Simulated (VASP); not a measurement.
Input of a VASP 6.6.1 run:

INCAR

```
SYSTEM = Li2CaBF4
PREC = Accurate
ENCUT = 750
EDIFF = 1E-6
ISMEAR = 1
SIGMA = 0.1952
LREAL = .FALSE.
LASPH = .TRUE.
NELM = 120
ALGO = Normal
ISIF = 2
LWAVE = .FALSE.
LCHARG = .TRUE.
GGA = PE
LELF = .TRUE.
LVHAR = .TRUE.
NBANDS = 34
GGA_COMPAT = .FALSE.
```

The input KPOINTS:

```
regular mesh
0
G
  7 7 7
  0 0 0
```

File POSCAR:

```
Li2CaBF4
1.0
   -2.5846000000      2.5846000000      3.3215200000
    2.5846000000     -2.5846000000      3.3215200000
    2.5846000000      2.5846000000     -3.3215200000
B Ca F Li
1 1 4 2
Direct
    0.0000000000      0.0000000000      0.0000000000
    0.5000000000      0.5000000000      0.0000000000
    0.3310000000      0.3310000000      0.3780000000
    0.6690000000      0.0470000000      0.0000000000
    0.9530000000      0.9530000000      0.6220000000
    0.0470000000      0.6690000000      0.0000000000
    0.7500000000      0.2500000000      0.5000000000
    0.2500000000      0.7500000000      0.5000000000
```

Potentials or basis: VASP PAW PBE potentials, release 64 (B, Ca_sv, F, Li_sv).

Launch:

```console
$ cat potpaw_PBE.64/B/POTCAR potpaw_PBE.64/Ca_sv/POTCAR potpaw_PBE.64/F/POTCAR potpaw_PBE.64/Li_sv/POTCAR > POTCAR
$ mpirun -np 1 vasp_std > vasp.out
```

What does it give for the largest force?

1.158 eV/Å.

Estimate the band gap on the k mesh.

zero (an odd number of electrons rules out a gap without spin polarisation).

Estimate the pressure.

15.0 GPa.

Forces on the atoms (eV/Å):
```
B    0.000  0.000  0.000
Ca   0.000  0.000  0.000
F    0.340  0.340  1.053
F    0.340 -0.340 -1.053
F   -0.340 -0.340  1.053
F   -0.340  0.340 -1.053
Li   0.000  0.000  0.000
Li   0.000  0.000  0.000
```

Caveat: the cell stands under pressure; an odd number of electrons without spin polarisation forces a metal; a magnetic or distorted state may lie lower.

Run time: the PBE single point behind this (8 atoms in its input) needed 2.9 min (wall time) on one MPI rank of Intel Xeon (Emerald Rapids). The host was shared, so the time is rough.
